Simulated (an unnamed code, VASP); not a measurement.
**BaTiO3 in VASP and in the unnamed code**

```xyz
5
Lattice="4.0623 0.0000 0.0000 0.0000 4.0623 0.0000 0.0000 0.0000 4.0623" Properties=species:S:1:pos:R:3 pbc="T T T"
Ba    2.0321    2.0311    2.0311
Ti    0.0344    0.0000    0.0000
O     1.9752    0.0000    0.0000
O    -0.0275    2.0311    0.0000
O    -0.0275    0.0000    2.0311
```

Change from the starting cell: mode 1 frozen in at -0.056 Å, equal normal strain along x, y and z +0.0083.

Alike in both runs: task single point; functional PBE; k mesh 8 × 8 × 8; occupations gaussian, width 0.05 eV; no spin polarisation; Hubbard terms Ti d U = 4.0 eV.

|  | VASP | unnamed code |
| --- | --- | --- |
| version | VASP 6.6.1 | unnamed code |
| potentials or method | VASP PAW PBE potentials, release 64 (Ba_sv, Ti_sv, O) | scalar-relativistic, plane waves, PAW |
| plane-wave cutoff (eV) | 520 | 520 |
| valence electrons in the cell | 40 | 40 |

The unnamed code gave:

- gap on the k mesh at the Fermi level (eV): 2.18
- least direct gap on the mesh (eV): 2.43
- pressure (GPa): -3.3
- traceless stress, the component that is largest in VASP (GPa): 0.57
- rms of the force components (eV/Å): 0.060

Task: Which values does VASP return?

Result: gap on the k mesh at the Fermi level (eV): 2.13; least direct gap on the mesh (eV): 2.42; pressure (GPa): -0.1; traceless stress, the component that is largest in VASP (GPa): 0.74; rms of the force components (eV/Å): 0.047.

The programs project onto different local orbitals, so the same U acts differently, and such runs can settle in different states. Atom by atom the forces differ by 0.103 eV/Å (rms over components).

Spin-orbit coupling is off throughout.

Run times:

|  | VASP | unnamed code |
| --- | --- | --- |
| wall time | not given | 23 s |
| run on | 1 core | 2 threads |
| processor | Intel Xeon Platinum 8259CL (Skylake/Cascade Lake) | Arm Neoverse N1 |
| launch command | `mpirun -np 1 vasp_std > vasp.out` | `dft run input.yaml --threads 2 --pin off --max-ram 4096MiB --backend cpu --events-out ev --progress --plain --runs-dir out` |

Each run was timed once on a host shared with other jobs, which can slow it. A run may also have computed things that aren't shown. The unnamed code was a development build. These times show the scale of the cost.
